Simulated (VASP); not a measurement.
A run of VASP 6.6.1:

Contents of INCAR:

```
SYSTEM = CsH
PREC     = Accurate       ! precision mode
ENCUT    = 500            ! plane-wave cutoff, eV
EDIFF    = 1E-6           ! SCF threshold, eV
ISMEAR   = 0              ! smearing method
SIGMA    = 0.01           ! smearing width, eV
LREAL    = .False.        ! projectors in reciprocal space
LASPH    = .True.         ! aspherical terms in the spheres
NELM     = 120            ! most SCF steps
ALGO     = Normal         ! electronic algorithm
ISIF     = 2              ! what is computed and relaxed
LWAVE    = .False.        ! write WAVECAR
LCHARG   = .True.         ! write CHGCAR
LELF     = .True.         ! ELF
LVHAR    = .True.       
NBANDS   = 12             ! bands
GGA_COMPAT= .False.
```

KPOINTS

```
regular mesh
0
Gamma
  4 4 4
  0 0 0
```

The input POSCAR:

```
CsH
1.0
    0.0000000000      3.4951746508      3.4951746508
    3.4951746508      0.0000000000      3.4951746508
    3.4951746508      3.4951746508      0.0000000000
Cs H
1 1
Direct
    0.0000000000      0.0000000000      0.0000000000
    0.2500000000      0.2500000000      0.2500000000
```

Potentials or basis: VASP PAW LDA potentials, release 64 (Cs_sv, H).

Run with:

```console
$ cat potpaw_LDA.64/Cs_sv/POTCAR potpaw_LDA.64/H/POTCAR > POTCAR
$ mpirun -np 1 vasp_std > vasp.out
```

Hardware: 1 thread of Intel(R) Xeon(R) Processor (Emerald Rapids) (shared host).

Task: How long does it take, and how much memory?

Result: Run time: 17 s on 1 thread of Intel(R) Xeon(R) Processor (Emerald Rapids) (shared host), peak memory 0.16 GiB. Counts: scf iterations 13, k points 8.
